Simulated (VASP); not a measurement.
B15N16 (a cell with a defect), 31 atoms in the cell. The cell holds a defect, 31 atoms: a = 6.277 Å, b = 6.277 Å, c = 6.277 Å, α = 109.47°, β = 109.47°, γ = 109.47°. 

| Item | Value |
| --- | --- |
| Program | VASP 6.6.1 |
| Task | single point |
| Functional | PBE |
| Potentials or basis | VASP PAW PBE potentials, release 64 (B, N) |
| Cutoff | 520 eV |
| k mesh | 1 × 1 × 1 |
| Occupations | fermi-dirac, width 0.01 eV |
| Spin | collinear spin |
| Fixed moment | 1 μB |
| Dipole correction | no |
| Charge | -2 |
| Further INCAR settings | LREAL = Auto; ALGO = Normal; EDIFF = 1e-06; NBANDS = 88; NELECT = 127.0 |

Potentials or basis: VASP PAW PBE potentials, release 64 (B, N).

Run with:

```sh
$ cat potpaw_PBE.64/B/POTCAR potpaw_PBE.64/N/POTCAR > POTCAR
$ mpirun -np 1 vasp_gam > vasp.out
```

Hardware: 1 thread of AMD EPYC 9R45 96-Core Processor (Zen 5) (shared host).

Q: How long does it take, and how much memory?

A: Run time: 67 s on 1 thread of AMD EPYC 9R45 96-Core Processor (Zen 5), on a shared host, peak memory 0.35 GiB. Counts: scf iterations 20, k points 1.
